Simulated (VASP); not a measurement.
Wanted: the native input for a VASP 6.6.1 run.

| Property | Result |
| --- | --- |
| Task | single point |
| Functional | PBEsol |
| Potentials or basis | VASP PAW PBE potentials, release 64 (Al, N) |
| Cutoff | 520 eV |
| k mesh | 6 × 6 × 6 |
| Occupations | gaussian, width 0.05 eV |
| Spin | no spin polarisation |
| Dipole correction | no |
| Further INCAR settings | ALGO = Normal; EDIFF = 1e-06; NBANDS = 26 |

The structure of AlN lies in POSCAR:

```
AlN
1.0
    4.3771405283      0.0000000000      0.0000000000
    0.0000000000     -4.3771405283      0.0000000000
    0.0000000000      0.0000000000     -4.3771405283
Al N
4 4
Direct
   -0.0814188659      0.0863577483     -0.0814188659
    0.5000000000      0.5000000000      0.0000000000
    0.5000000000      0.0000000000      0.5000000000
    0.0000000000      0.5000000000      0.5000000000
    0.7500000000      0.7500000000      0.7500000000
    0.2500000000      0.2500000000      0.7500000000
    0.2500000000      0.7500000000      0.2500000000
    0.7500000000      0.2500000000      0.2500000000
```

This cell differs from its parent crystal: atom 1 (Al) moved by -0.504 Å along [1 1 0] and -0.378 Å along [0 0 1].

One way to write it, as run:

INCAR

```
PREC = Accurate
ENCUT = 520
EDIFF = 1E-6
ISMEAR = 0
SIGMA = 0.05
LREAL = F
LASPH = T
NELM = 60
ALGO = Normal
ISIF = 2
LWAVE = F
LCHARG = F
GGA = PS
NBANDS = 26
```

KPOINTS

```
regular mesh
0
Gamma
  6 6 6
```

Potentials or basis: VASP PAW PBE potentials, release 64 (Al, N).

Command:

```bash
$ cat potpaw_PBE.64/Al/POTCAR potpaw_PBE.64/N/POTCAR > POTCAR
$ mpirun -np 1 vasp_std > vasp.out
```

It gave:

```yaml
Pressure: 5.8 GPa
Largest_force: 6.158 eV/Å
Band_gap_on_the_k_mesh: zero (bands 16 and 17 overlap by 0.10 eV)
```

Caveat: the cell differs from its parent crystal (atom 1 (Al) moved by -0.504 Å along [1 1 0] and -0.378 Å along [0 0 1]); the cell stands under pressure; semilocal functionals underestimate gaps, and a narrow one can read as zero; the PAW data sets were made with another functional, which shifts forces and pressure a little.

Wall time 2.7 min on 1 thread of Intel(R) Xeon(R) Platinum 8375C CPU @ 2.90GHz (Ice Lake), with other jobs on the host, peak memory 0.26 GiB.
